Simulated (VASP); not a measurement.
Input of a VASP 6.6.1 run:

INCAR

```
SYSTEM = NaF
ALGO = Normal
EDIFF = 1E-6
ENCUT = 600
GGA = PE
GGA_COMPAT = .FALSE.
ISIF = 2
ISMEAR = 0
LASPH = .TRUE.
LCHARG = .FALSE.
LREAL = .FALSE.
LWAVE = .FALSE.
NBANDS = 14
NELM = 120
PREC = Accurate
SIGMA = 0.01
```

Contents of KPOINTS:

```
k-points
0
G
  6 6 6
  0 0 0
```

File POSCAR:

```
NaF
1.0
    0.0379689203      2.5312613515      2.5312613515
    2.5312613515      0.0379689203      2.5312613515
    2.5692302718      2.5692302718      0.0000000000
Na F
1 1
Direct
    0.0034341474      0.0034341474     -0.0034341474
    0.2465658526      0.2465658526      0.2534341474
```

Potentials or basis: VASP PAW PBE potentials, release 64 (Na_pv, F).

Launch:

```bash
$ cat potpaw_PBE.64/Na_pv/POTCAR potpaw_PBE.64/F/POTCAR > POTCAR
$ mpirun -np 1 vasp_std > vasp.out
```

**Question.** What does it give for the band gap on the k mesh?

**Answer.** 5.58 eV.

**Question.** Predict the largest force.

**Answer.** 0.004 eV/Å.

**Question.** Predict the pressure.

**Answer.** 1.8 GPa.

Stress tensor (GPa, compression positive):
```
 1.86 -0.41  0.00
-0.41  1.86  0.00
 0.00  0.00  1.83
```

Caveat: the cell differs from its parent crystal (shear xy strain +3.0%); the structure was generated, so it needn't be the stable form of NaF.

The PBE single point behind this (2 atoms in its input) took 47 s on one MPI rank of Intel Xeon 8259CL. The host was shared with other jobs, which can slow a run.
